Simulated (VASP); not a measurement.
# Hf (P6/mmm) in VASP: single point with PBE

Aim: the single point of Hf with PBE.

Program: VASP 6.6.1. These are calculated values, not measurements. Logs are shortened: lines on timing, memory, paths and dates and some standing lists are left out, and cuts for length are marked.

## (1) The cell of the first run

The structure is hexagonal, space group P6/mmm (No. 191). Conventional cell: a = 2.531 Å, b = 2.531 Å, c = 2.443 Å, α = 90.00°, β = 90.00°, γ = 120.00°. Within 3.2 Å of Hf (site symmetry 6/mmm) lie 8 Hf at 2.44 to 2.53 Å.

This isn't the form of Hf at room conditions, which is hcp.

## (2) Single point, PBE

Contents of INCAR:

```
SYSTEM = Hf
PREC = Accurate ; ENCUT = 500
EDIFF = 1E-6 ; ISMEAR = 1
SIGMA = 0.005 ; LREAL = .False.
LASPH = .True. ; NELM = 120
ALGO = Normal ; ISIF = 2
LWAVE = .False. ; LCHARG = .False.
GGA = PE ; NBANDS = 11
GGA_COMPAT = .False.
```

Contents of KPOINTS:

```
Automatic mesh
0
Gamma
  16 16 15
  0 0 0
```

Contents of POSCAR:

```
Hf
1.0
    2.5309716894      0.0000000000      0.0000000000
   -1.2654858447      2.1918857792      0.0000000000
    0.0000000000      0.0000000000      2.4426525540
Hf
1
Direct
    0.0000000000      0.0000000000      0.0000000000
```

Potentials or basis: VASP PAW PBE potentials, release 64 (Hf_pv).

On the command line:

```console
$ cat potpaw_PBE.64/Hf_pv/POTCAR > POTCAR
$ mpirun -np 1 vasp_std > vasp.out
```

OUTCAR:

```text
SYSTEM = Hf
   PREC = Accurate
   ENCUT = 500
   EDIFF = 1E-6
   ISMEAR = 1
   LREAL = .False.
   LASPH = .True.
   NELM = 120
   ISIF = 2
   GGA = PE

 ion  position               nearest neighbor table
   1  0.000  0.000  0.000-

  LATTYP: Found a hexagonal cell.
 ALAT       =     2.5309716894
 C/A-ratio  =     0.9651046530

  Lattice vectors:

 A1 = (   2.5309716894,   0.0000000000,   0.0000000000)
 A2 = (  -1.2654858447,   2.1918857792,   0.0000000000)
 A3 = (   0.0000000000,   0.0000000000,   2.4426525540)

Analysis of symmetry for initial positions (statically):
=====================================================================
 Subroutine PRICEL returns:
 Original cell was already a primitive cell.

 Routine SETGRP: Setting up the symmetry group for a
 hexagonal supercell.

 Subroutine GETGRP returns: Found 24 space group operations
 (whereof 24 operations were pure point group operations)
 out of a pool of 24 trial point group operations.

The static configuration has the point symmetry D_6h.

Analysis of symmetry for dynamics (positions and initial velocities):
=====================================================================
 Subroutine PRICEL returns:
 Original cell was already a primitive cell.

 Routine SETGRP: Setting up the symmetry group for a
 hexagonal supercell.

 Subroutine GETGRP returns: Found 24 space group operations
 (whereof 24 operations were pure point group operations)
 out of a pool of 24 trial point group operations.

The dynamic configuration has the point symmetry D_6h.

 Subroutine INISYM returns: Found 24 space group operations
 (whereof 24 operations are pure point group operations),
 and found     1 'primitive' translations

----------------------------------------------------------------------------------------

                                     Primitive cell

  volume of cell :      13.5509

  direct lattice vectors                    reciprocal lattice vectors
     2.530971689  0.000000000  0.000000000     0.395105170  0.228114076  0.000000000
    -1.265485845  2.191885779  0.000000000     0.000000000  0.456228153  0.000000000
     0.000000000  0.000000000  2.442652554     0.000000000  0.000000000  0.409391012

  length of vectors
[... 82 lines left out ...]
   EDIFFG = 0.1E-04   stopping-criterion for IOM
   NSW    =      0    number of steps for IOM
   IBRION =     -1    ionic relax: 0-MD 1-quasi-New 2-CG
   NFREE  =      0    steps in history (QN), initial steepest desc. (CG)
   ISIF   =      2    stress and relaxation
   ISYM   =      2    0-nonsym 1-usesym 2-fastsym
   POTIM  = 0.5000    time-step for ionic-motion
   TEBEG  =    0.0;   TEEND  =   0.0 temperature during run
   PSTRESS=    0.0 pullay stress
   NELECT =      10.0000    total number of electrons
   NUPDOWN=      -1.0000    fix difference up-down
   EMIN   =  10.00;   EMAX   =-10.00  energy-range for DOS
   EFERMI =   0.00;   METHOD = LEGACY
   ISMEAR =     1;   SIGMA  =   0.01  broadening in eV -4-tet -1-fermi 0-gaus
   EFERMI_NEDOS =   21; number of points for ismear=-14 and -15
   IALGO  =     38    algorithm
   IMIX   =      4    mixing-type and parameters
     AMIX     =   0.40;   BMIX     =  1.00
     AMIX_MAG =   1.60;   BMIX_MAG =  1.00
  volume/ion in A,a.u.               =      13.55        91.45
  Fermi-wavevector in a.u.,A,eV,Ry     =   1.479401  2.795662 29.778076  2.188627
  Thomas-Fermi vector in A             =   2.593563
   LORBIT       =      0    0 simple, 1 ext, 2 COOP (PROOUT), +10 PAW based schemes
   GGA     = PE    functional components
   LHFCALC =     F    Hartree Fock is set to
   AEXX    =    0.0000 exact exchange contribution
   IVDW    =     0    specifies the selected vdW correction
   LEPSILON=     F    determine dielectric tensor
   LRPA    =     F    only Hartree local field effects (RPA)
 non-spin polarized calculation
 Methfessel and Paxton  Order N= 1 SIGMA  =   0.01
  energy-cutoff  :      500.00
  volume of cell :       13.55
 maximum number of plane-waves:       360
   NGX =  9   NGY =  9   NGZ =  9

 number of electron      10.0000003 magnetization

 Free energy of the ion-electron system (eV)
  ---------------------------------------------------
  ext. energy  EPLUGINS =         0.00000000
  ---------------------------------------------------
  free energy    TOTEN  =        -6.91001424 eV

  energy without entropy =       -6.91001048  energy(sigma->0) =       -6.91001299

 E-fermi :   8.6289     XC(G=0): -13.7618

 val. band max:        8.6267121557   @ k =   0.1250   0.0625   0.0667
 cond. band min:       8.6387565644   @ k =   0.1875   0.1875   0.4000
 fundamental gap:      0.0120444087
 Fermi energy:         8.6289321522

 k-point     1 :       0.0000    0.0000    0.0000
  band No.  band energies     occupation
      1     -19.7425      2.00000
      2     -19.3987      2.00000
      3     -19.3987      2.00000
      4       0.6765      2.00000
      5       5.0157      2.00000
      6      10.2796      0.00000
      7      10.2796      0.00000
      8      20.3235      0.00000
      9      20.3235      0.00000
     10      22.6543      0.00000
     11      23.0354      0.00000
[... 309 lines left out ...]
 k-point    24 :       0.2500    0.1875    0.0000
  band No.  band energies     occupation
      1     -22.8265      2.00000
      2     -20.9115      2.00000
      3     -19.2344      2.00000
      4       5.6454      2.00000
      5       6.7814      2.00000
      6       9.0985      0.00000
      7      13.7500      0.00000
      8      17.3087      0.00000
      9      18.3243      0.00000
     10      23.0140      0.00000
     11      25.3226      0.00000

 [... further k-points ...]

------------------------ aborting loop because EDIFF is reached ----------------------------------------

  FORCE on cell =-STRESS in cart. coord.  units (eV):
  Direction    XX          YY          ZZ          XY          YZ          ZX
  --------------------------------------------------------------------------------------
  -------------------------------------------------------------------------------------
  Total       11.0414001     11.0414001     10.8424437      0.0000000      0.0000000      0.0000000
  in kB     1305.4727990   1305.4727989   1281.9493164      0.0000000      0.0000000      0.0000000
  external PRESSURE =    1297.6316381 kB  Pullay stress =       0.0000000 kB

 VOLUME and BASIS-vectors are now :
 -----------------------------------------------------------------------------
  energy-cutoff  :      500.00
  volume of cell :       13.55
      direct lattice vectors                 reciprocal lattice vectors
     2.530971689  0.000000000  0.000000000     0.395105170  0.228114076  0.000000000
    -1.265485845  2.191885779  0.000000000     0.000000000  0.456228153  0.000000000
     0.000000000  0.000000000  2.442652554     0.000000000  0.000000000  0.409391012

 POSITION                                       TOTAL-FORCE (eV/Angst)
 -----------------------------------------------------------------------------------
      0.00000      0.00000      0.00000         0.000000      0.000000      0.000000
 -----------------------------------------------------------------------------------
    total drift:                               -0.000000      0.000000      0.000000

  FREE ENERGIE OF THE ION-ELECTRON SYSTEM (eV)
  ---------------------------------------------------
  free  energy   TOTEN  =        -6.9100142401 eV

  energy  without entropy=       -6.9100104806  energy(sigma->0) =       -6.91001299
```

stdout:

```text
POSCAR found type information on POSCAR Hf
 POSCAR found :  1 types and       1 ions
 scaLAPACK will be used
 LDA part: xc-table for (Slater+PW92), standard interpolation
 POSCAR, INCAR and KPOINTS ok, starting setup
 FFT: planning ... GRIDC
 FFT: planning ... GRID_SOFT
 FFT: planning ... GRID
 WAVECAR not read
 entering main loop
```

Run time: 16 s. Hardware: 1 thread of Intel Xeon Platinum 8259CL at 2.50GHz (Skylake/Cascade Lake), shared host; peak memory 0.14 GiB.

What came out:

- Free energy: -6.9100 eV
- Pressure: 129.8 GPa
- Band gap on the k mesh: zero (bands 5 and 6 overlap by 2.47 eV)

Caveat: the cell stands under pressure; spin-orbit coupling is left out, which moves the levels of the heavy elements.
